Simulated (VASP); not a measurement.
Runs of VASP 6.6.1 on LiCl. The structure is that of space group Fm-3m (No. 225), or close to it. The cells are those of the table. 

```csv
task,cell,k mesh,cutoff (eV),smearing,gap on the mesh (eV),pressure (GPa)
relaxation of cell and atoms,"relaxed from a = 3.810 Å, angles 60.0°, 2 atoms",8 × 8 × 8,600,gaussian 0.02 eV,6.37,0.0
single point,"a = 3.582 Å, angles 60.0°, 2 atoms",8 × 8 × 8,520,gaussian 0.02 eV,6.35,-
single point,"a = 3.582 Å, angles 60.0°, 2 atoms",8 × 8 × 8,750,gaussian 0.02 eV,6.35,-0.1
single point,"a = 3.810 Å, angles 60.0°, 2 atoms",6 × 6 × 6,750,gaussian 0.1 eV,(a),-4.4
```

Alike in all rows: level PBEsol; potentials or basis VASP PAW PBE potentials, release 64 (Li_sv, Cl); no spin polarisation.

Task: Fill in the values left out.

Result: (a) 5.39.

Caveats: the PAW data sets were made with another functional, which shifts forces and pressure a little; the cutoff is under 1.25 times the usual one of these potentials, so pressure, stress and relaxed cells hold a basis-set (Pulay) error (some runs).

A k mesh can miss the band edges.

Time and hardware: 4 timed runs behind this (inputs of 2 atoms) took 11 to 34 s of wall time each, on one MPI rank of Intel Xeon Platinum 8259CL (Skylake/Cascade Lake) or Intel Xeon Platinum 8488C (Sapphire Rapids). The hosts were shared with other jobs, which can slow a run.
